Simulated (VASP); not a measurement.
# Rb (Im-3m) in VASP: a series of runs

The runs below take Rb through single point, relaxation of cell and atoms, with r2SCAN.

Everything below comes from runs of VASP 6.6.1. Logs are shortened: lines on timing, memory, paths and dates and some standing lists are left out, and cuts for length are marked.

### 1 The cell of the first run

It takes space group Im-3m (No. 229, cubic). Conventional cell: a = 3.358 Å, b = 3.358 Å, c = 3.358 Å, α = 90.00°, β = 90.00°, γ = 90.00°. Within 3.8 Å of Rb (site symmetry m-3m) lie 14 Rb at 2.91 to 3.36 Å.

### 2 Single point, r2SCAN

POSCAR

```
Rb
1.0
    1.6792155079      1.6792155079      1.6792155079
   -1.6792155079      1.6792155079      1.6792155079
   -1.6792155079     -1.6792155079      1.6792155079
Rb
1
Direct
    0.0000000000      0.0000000000      0.0000000000
```

INCAR.step1

```
ALGO = Normal
EDIFF = 1E-4
ENCUT = 520
GGA = PE
ISMEAR = 1
LASPH = True
LCHARG = False
LREAL = False
LWAVE = True
NBANDS = 10
NELM = 60
PREC = Accurate
SIGMA = 0.1
```

INCAR.step2

```
ALGO = Normal
EDIFF = 1E-7
ENCUT = 520
ISIF = 2
ISMEAR = 1
ISTART = 1
LASPH = True
LCHARG = True
LELF = True
LMIXTAU = True
LREAL = False
LVHAR = True
LWAVE = False
METAGGA = R2SCAN
NBANDS = 10
NELM = 60
PREC = Accurate
SIGMA = 0.1
```

KPOINTS

```
k-points
0
Gamma
  7 7 7
```

Potentials or basis: VASP PAW PBE potentials, release 64 (Rb_sv).

Run with:

```
$ cat potpaw_PBE.64/Rb_sv/POTCAR > POTCAR
$ cp INCAR.step1 INCAR
$ mpirun -np 1 vasp_std > vasp.out
$ cp INCAR.step2 INCAR
$ mpirun -np 1 vasp_std > vasp.out
```

OUTCAR:

```text
EDIFF = 1E-7
   ENCUT = 520
   ISIF = 2
   ISMEAR = 1
   ISTART = 1
   LASPH = True
   LREAL = False
   METAGGA = R2SCAN
   NELM = 60
   PREC = Accurate

 ion  position               nearest neighbor table
   1  0.000  0.000  0.000-

  LATTYP: Found a body centered cubic cell.
 ALAT       =     3.3584310158

  Lattice vectors:

 A1 = (   1.6792155079,  -1.6792155079,  -1.6792155079)
 A2 = (   1.6792155079,   1.6792155079,   1.6792155079)
 A3 = (  -1.6792155079,  -1.6792155079,   1.6792155079)

Analysis of symmetry for initial positions (statically):
=====================================================================
 Subroutine PRICEL returns:
 Original cell was already a primitive cell.

 Routine SETGRP: Setting up the symmetry group for a
 body centered cubic supercell.

 Subroutine GETGRP returns: Found 48 space group operations
 (whereof 48 operations were pure point group operations)
 out of a pool of 48 trial point group operations.

The static configuration has the point symmetry O_h .

Analysis of symmetry for dynamics (positions and initial velocities):
=====================================================================
 Subroutine PRICEL returns:
 Original cell was already a primitive cell.

 Routine SETGRP: Setting up the symmetry group for a
 body centered cubic supercell.

 Subroutine GETGRP returns: Found 48 space group operations
 (whereof 48 operations were pure point group operations)
 out of a pool of 48 trial point group operations.

The dynamic configuration has the point symmetry O_h .

 Subroutine INISYM returns: Found 48 space group operations
 (whereof 48 operations are pure point group operations),
 and found     1 'primitive' translations

----------------------------------------------------------------------------------------

                                     Primitive cell

  volume of cell :      18.9400

  direct lattice vectors                    reciprocal lattice vectors
     1.679215508  1.679215508  1.679215508     0.297758089  0.000000000  0.297758089
    -1.679215508  1.679215508  1.679215508    -0.297758089  0.297758089  0.000000000
    -1.679215508 -1.679215508  1.679215508     0.000000000 -0.297758089  0.297758089

  length of vectors
     2.908486577  2.908486577  2.908486577     0.421093527  0.421093527  0.421093527

  position of ions in fractional coordinates (direct lattice)
     0.000000000  0.000000000  0.000000000

  ion indices of the primitive-cell ions
   primitive index   ion index
                 1           1

----------------------------------------------------------------------------------------

 KPOINTS: k-points

Automatic generation of k-mesh.
 Grid dimensions read from file:
 generate k-points for:    7    7    7

 Generating k-lattice:

  Cartesian coordinates                     Fractional coordinates (reciprocal lattice)
     0.042536870  0.000000000  0.042536870     0.142857143  0.000000000  0.000000000
    -0.042536870  0.042536870  0.000000000     0.000000000  0.142857143  0.000000000
     0.000000000 -0.042536870  0.042536870     0.000000000  0.000000000  0.142857143

  Length of vectors
     0.060156218  0.060156218  0.060156218

  Shift w.r.t. Gamma in fractional coordinates (k-lattice)
     0.000000000  0.000000000  0.000000000

 Subroutine IBZKPT returns following result:
 ===========================================

 Found     20 irreducible k-points:

 Following reciprocal coordinates:
            Coordinates               Weight
  0.000000  0.000000  0.000000      1.000000
  0.142857  0.000000  0.000000     12.000000
  0.285714  0.000000  0.000000     12.000000
  0.428571  0.000000  0.000000     12.000000
  0.285714  0.142857 -0.000000     24.000000
  0.428571  0.142857  0.000000     48.000000
[... 12 lines left out ...]
 -0.428571  0.428571  0.285714      8.000000
  0.428571  0.428571  0.428571      6.000000
   k-points           NKPTS =     20   k-points in BZ     NKDIM =     20   number of bands    NBANDS=     10
   number of dos      NEDOS =    301   number of ions     NIONS =      1
   total plane-waves  NPLWV =  13824
   dimension x,y,z NGX =    24 NGY =   24 NGZ =   24
   dimension x,y,z NGXF=    48 NGYF=   48 NGZF=   48
   ions per type =               1
   NGX,Y,Z   is equivalent  to a cutoff of  13.72, 13.72, 13.72 a.u.
   NGXF,Y,Z  is equivalent  to a cutoff of  27.44, 27.44, 27.44 a.u.
 SYSTEM =  unknown system
   PREC   = accura    normal or accurate (medium, high low for compatibility)
   ISTART =      1    job   : 0-new  1-cont  2-samecut
   ICHARG =      0    charge: 1-file 2-atom 10-const
   ISPIN  =      1    spin polarized calculation?
   LNONCOLLINEAR =      F non collinear calculations
   LSORBIT =      F    spin-orbit coupling
   LASPH  =      T    aspherical Exc in radial PAW
   ENCUT  =  520.0 eV  38.22 Ry    6.18 a.u.   5.41  5.41  5.41*2*pi/ulx,y,z
   NELM   =     60;   NELMIN=  2; NELMDL=  0     # of ELM steps
   EDIFF  = 0.1E-06   stopping-criterion for ELM
   LREAL  =      F    real-space projection
   EDIFFG = 0.1E-05   stopping-criterion for IOM
   NSW    =      0    number of steps for IOM
   IBRION =     -1    ionic relax: 0-MD 1-quasi-New 2-CG
   NFREE  =      0    steps in history (QN), initial steepest desc. (CG)
   ISIF   =      2    stress and relaxation
   ISYM   =      2    0-nonsym 1-usesym 2-fastsym
   POTIM  = 0.5000    time-step for ionic-motion
   TEBEG  =    0.0;   TEEND  =   0.0 temperature during run
   PSTRESS=    0.0 pullay stress
   NELECT =       9.0000    total number of electrons
   NUPDOWN=      -1.0000    fix difference up-down
   EMIN   =  10.00;   EMAX   =-10.00  energy-range for DOS
   EFERMI =   0.00;   METHOD = LEGACY
   ISMEAR =     1;   SIGMA  =   0.10  broadening in eV -4-tet -1-fermi 0-gaus
   EFERMI_NEDOS =   21; number of points for ismear=-14 and -15
   IALGO  =     38    algorithm
   IMIX   =      4    mixing-type and parameters
     AMIX     =   0.40;   BMIX     =  1.00
     AMIX_MAG =   1.60;   BMIX_MAG =  1.00
  volume/ion in A,a.u.               =      18.94       127.81
  Fermi-wavevector in a.u.,A,eV,Ry     =   1.277505  2.414134 22.204963  1.632019
  Thomas-Fermi vector in A             =   2.410101
   LORBIT       =      0    0 simple, 1 ext, 2 COOP (PROOUT), +10 PAW based schemes
   METAGGA = R2SCAN    functional components
   LHFCALC =     F    Hartree Fock is set to
   AEXX    =    0.0000 exact exchange contribution
   IVDW    =     0    specifies the selected vdW correction
   LEPSILON=     F    determine dielectric tensor
   LRPA    =     F    only Hartree local field effects (RPA)
 non-spin polarized calculation
 Methfessel and Paxton  Order N= 1 SIGMA  =   0.10
  energy-cutoff  :      520.00
  volume of cell :       18.94
 maximum number of plane-waves:       531
 NGX is ok and might be reduce to    24

 number of electron       9.0000000 magnetization

 Free energy of the ion-electron system (eV)
  ---------------------------------------------------
  ext. energy  EPLUGINS =         0.00000000
  ---------------------------------------------------
  free energy    TOTEN  =       -10.28852007 eV

  energy without entropy =      -10.28370223  energy(sigma->0) =      -10.28691412

 E-fermi :   8.1443     XC(G=0): -11.8108

 val. band max:        8.1219525574   @ k =   0.4286   0.1429   0.0000
 cond. band min:       8.1653451312   @ k =  -0.4286   0.2857   0.1429
 fundamental gap:      0.0433925737
 Fermi energy:         8.1442899700

 k-point     1 :       0.0000    0.0000    0.0000
  band No.  band energies     occupation
      1     -24.9637      2.00000
      2      -4.7325      2.00000
      3      -4.7325      2.00000
      4      -4.7325      2.00000
      5       7.1815      2.00000
      6      12.5395      0.00000
      7      12.5395      0.00000
      8      12.5395      0.00000
      9      15.7430      0.00000
     10      15.7430      0.00000

 k-point     2 :       0.1429    0.0000    0.0000
  band No.  band energies     occupation
      1     -24.7068      2.00000
      2      -6.0362      2.00000
      3      -5.0902      2.00000
      4      -4.7782      2.00000
      5       8.3440     -0.01614
      6      11.5443      0.00000
      7      11.9896      0.00000
      8      13.8968      0.00000
      9      14.8509      0.00000
     10      15.5782      0.00000

 k-point     3 :       0.2857    0.0000    0.0000
  band No.  band energies     occupation
      1     -24.0645      2.00000
      2      -8.4469      2.00000
      3      -5.7979      2.00000
      4      -4.8844      2.00000
      5       7.9069      2.00399
      6      10.0122     -0.00000
      7      13.2458      0.00000
      8      15.9792      0.00000
      9      16.2729      0.00000
     10      17.5327      0.00000

 k-point     4 :       0.4286    0.0000    0.0000
  band No.  band energies     occupation
      1     -23.4608      2.00000
      2     -10.1613      2.00000
      3      -6.2936      2.00000
      4      -4.9726      2.00000
      5       6.6849      2.00000
      6       9.1078     -0.00000
      7      15.9833      0.00000
      8      17.5535      0.00000
      9      17.6353      0.00000
     10      20.9314      0.00000

 k-point     5 :       0.2857    0.1429   -0.0000
  band No.  band energies     occupation
      1     -24.2543      2.00000
      2      -7.6612      2.00000
      3      -5.6433      2.00000
      4      -5.0858      2.00000
      5       9.2087     -0.00000
      6      10.4983      0.00000
      7      11.4342      0.00000
      8      14.4327      0.00000
      9      16.8277      0.00000
     10      17.0718      0.00000

 k-point     6 :       0.4286    0.1429    0.0000
  band No.  band energies     occupation
      1     -23.6109      2.00000
      2      -9.3768      2.00000
      3      -6.5958      2.00000
      4      -5.2848      2.00000
      5       8.1220      1.36781
      6       9.8163     -0.00000
      7      13.2636      0.00000
      8      15.8981      0.00000
      9      18.3452      0.00000
     10      20.9023      0.00000
[... 131 lines left out ...]
 k-point    17 :       0.2857    0.2857    0.2857
  band No.  band energies     occupation
      1     -23.3282      2.00000
      2      -8.3489      2.00000
      3      -7.0163      2.00000
      4      -7.0163      2.00000
      5       7.4084      2.00000
      6      10.2997      0.00000
      7      14.2314      0.00000
      8      14.2314      0.00000
      9      16.5590      0.00000
     10      19.0990      0.00000

 k-point    18 :       0.4286    0.2857    0.2857
  band No.  band energies     occupation
      1     -22.8561      2.00000
      2      -9.1029      2.00000
      3      -7.5678      2.00000
      4      -7.1948      2.00000
      5       6.6339      2.00000
      6       8.4265     -0.00049
      7      14.3177      0.00000
      8      14.9178      0.00000
      9      20.7728      0.00000
     10      21.7293      0.00000

 k-point    19 :      -0.4286    0.4286    0.2857
  band No.  band energies     occupation
      1     -22.6503      2.00000
      2      -8.6204      2.00000
      3      -8.6204      2.00000
      4      -7.1670      2.00000
      5       6.6413      2.00000
      6       6.6413      2.00000
      7      14.2038      0.00000
      8      19.2526      0.00000
      9      19.2526      0.00000
     10      24.8045      0.00000

 k-point    20 :       0.4286    0.4286    0.4286
  band No.  band energies     occupation
      1     -22.4811      2.00000
      2      -8.4303      2.00000
      3      -8.1386      2.00000
      4      -8.1386      2.00000
      5       5.2551      2.00000
      6       5.8538      2.00000
      7      18.8755      0.00000
      8      18.8755      0.00000
      9      20.6223      0.00000
     10      21.7305      0.00000

------------------------ aborting loop because EDIFF is reached ----------------------------------------

  FORCE on cell =-STRESS in cart. coord.  units (eV):
  Direction    XX          YY          ZZ          XY          YZ          ZX
  --------------------------------------------------------------------------------------
  -------------------------------------------------------------------------------------
  Total        5.4639585      5.4639585      5.4639585      0.0000000      0.0000000     -0.0000000
  in kB      462.2092921    462.2092921    462.2092921      0.0000000      0.0000000     -0.0000000
  external PRESSURE =     462.2092921 kB  Pullay stress =       0.0000000 kB

 VOLUME and BASIS-vectors are now :
 -----------------------------------------------------------------------------
  energy-cutoff  :      520.00
  volume of cell :       18.94
      direct lattice vectors                 reciprocal lattice vectors
     1.679215508  1.679215508  1.679215508     0.297758089  0.000000000  0.297758089
    -1.679215508  1.679215508  1.679215508    -0.297758089  0.297758089  0.000000000
    -1.679215508 -1.679215508  1.679215508     0.000000000 -0.297758089  0.297758089

 POSITION                                       TOTAL-FORCE (eV/Angst)
 -----------------------------------------------------------------------------------
      0.00000      0.00000      0.00000         0.000000     -0.000000     -0.000000
 -----------------------------------------------------------------------------------
    total drift:                                0.000000     -0.000000      0.000000

  FREE ENERGIE OF THE ION-ELECTRON SYSTEM (eV)
  ---------------------------------------------------
  free  energy   TOTEN  =       -10.2885200651 eV

  energy  without entropy=      -10.2837022314  energy(sigma->0) =      -10.28691412
```

It took 40 s on 1 thread of AMD EPYC 7R43 (Zen 3), shared host; peak memory 0.11 GiB.

What came out:

* Free energy: -10.2885 eV
* Pressure: 46.2 GPa
* Band gap on the k mesh: zero (an odd number of electrons rules out a gap without spin polarisation)

Caveat: the k points lie up to 0.38 Å⁻¹ apart, too coarse for converged energies and pressures of a metal; the PAW data sets were made with another functional, which shifts forces and pressure a little.

### 3 Single point, r2SCAN

This run uses another cell than the first one, of 21.92 Å³/atom.

POSCAR

```
Rb
1.0
    1.7630116508      1.7630116508      1.7630116508
   -1.7630116508      1.7630116508      1.7630116508
   -1.7630116508     -1.7630116508      1.7630116508
Rb
1
Direct
    0.0000000000      0.0000000000      0.0000000000
```

INCAR.step1

```
PREC = Accurate ; ENCUT = 520
ISMEAR = 1 ; SIGMA = 0.1
LREAL = F ; LASPH = T
NELM = 60 ; NBANDS = 10
GGA = PE ; ALGO = Normal
EDIFF = 1E-4 ; LWAVE = T
LCHARG = F
```

INCAR.step2

```
PREC = Accurate ; ENCUT = 520
EDIFF = 1E-6 ; ISMEAR = 1
SIGMA = 0.1 ; LREAL = F
LASPH = T ; NELM = 60
ALGO = Normal ; ISIF = 2
LWAVE = F ; LCHARG = F
METAGGA = R2SCAN ; LMIXTAU = T
NBANDS = 10 ; ISTART = 1
```

KPOINTS

```
regular mesh
0
Gamma
  7 7 7
```

Potentials or basis: VASP PAW PBE potentials, release 64 (Rb_sv).

Run with:

```
$ cat potpaw_PBE.64/Rb_sv/POTCAR > POTCAR
$ cp INCAR.step1 INCAR
$ mpirun -np 1 vasp_std > vasp.out
$ cp INCAR.step2 INCAR
$ mpirun -np 1 vasp_std > vasp.out
```

Wall time 30 s (1 thread of AMD EPYC 7R43 (Zen 3), shared host); peak memory 0.11 GiB.

The run converged. Its results:

| Quantity | Value |
| --- | --- |
| Free energy | -11.0143 eV |
| Pressure | 30.5 GPa |
| Band gap on the k mesh | zero (an odd number of electrons rules out a gap without spin polarisation) |

Levels at points of the mesh, in eV from the Fermi level:
```
           k point  band 1  band 2  band 3  band 4  band 5  band 6  band 7  band 8  band 9  band 10
(0.00, 0.00, 0.00)  -32.30  -13.19  -13.19  -13.19   -1.92    4.36    4.36    4.36    7.18     7.18
```

Caveat: the k points lie up to 0.36 Å⁻¹ apart, too coarse for converged energies and pressures of a metal; the PAW data sets were made with another functional, which shifts forces and pressure a little.

[end of part 1 of 3]

The gap in the log of VASP goes by the Fermi energy; the results here count the filled bands.